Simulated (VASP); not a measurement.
Set up this calculation in VASP 6.6.1, as the native input.

```yaml
Task: relaxation of the atoms
Functional: PBEsol
Potentials_or_basis: VASP PAW PBE potentials, release 64 (Sn_d, O)
Cutoff: 520 eV
k_mesh: 6 × 6 × 8
Occupations: gaussian, width 0.02 eV
Spin: no spin polarisation
Dipole_correction: no
Further_INCAR_settings: ALGO = Normal; EDIFF = 1e-06; IBRION = 2; EDIFFG = -0.008; NSW = 60
```

The structure of SnO2 lies in POSCAR:

```
SnO2
1.0
    4.7686576438      0.0000000000      0.0000000000
    0.0000000000      4.7700658055      0.0000000000
    0.0000000000      0.0000000000      3.1477395585
Sn O
2 4
Direct
    0.5000000000      0.5000000000      0.5000000000
    0.0000000000      0.0000000000      0.0000000000
    0.3062100025      0.3063470845      0.0000000000
    0.8062100025      0.1936529155      0.5000000000
    0.1937899975      0.8063470845      0.5000000000
    0.6937899975      0.6936529155      0.0000000000
```

This cell differs from its parent crystal: strain along c alone, the other axes held: -2.0 %.

These files were run (other wordings do the same):

INCAR

```
SYSTEM = SnO2
PREC = Accurate
ENCUT = 520
EDIFF = 1E-6
ISMEAR = 0
SIGMA = 0.02
LREAL = .False.
LASPH = .True.
NELM = 80
ALGO = Normal
ISIF = 2
LWAVE = .False.
LCHARG = .False.
GGA = PS
IBRION = 2
NSW = 60
EDIFFG = -0.008
KPAR = 2
```

KPOINTS

```
Automatic mesh
0
Gamma
  6 6 8
  0 0 0
```

Potentials or basis: VASP PAW PBE potentials, release 64 (Sn_d, O).

Run with:

```bash
$ cat potpaw_PBE.64/Sn_d/POTCAR potpaw_PBE.64/O/POTCAR > POTCAR
$ mpirun -np 2 vasp_std > vasp.out
```

It gave:

```yaml
Energy_gained_by_relaxing: 0.4 meV/atom
Ionic_steps: 3
Pressure_after_relaxing: 5.5 GPa
Band_gap_on_the_k_mesh: 1.18 eV
```

Caveat: the cell differs from its parent crystal (strain along c alone, the other axes held: -2.0 %); the PAW data sets were made with another functional, which shifts forces and pressure a little; spin-orbit coupling is left out, which moves the levels of the heavy elements.

It took 89 s on 2 MPI ranks on AMD EPYC 9R45 96-Core Processor (Zen 5) (shared host), peak memory 0.25 GiB a rank.
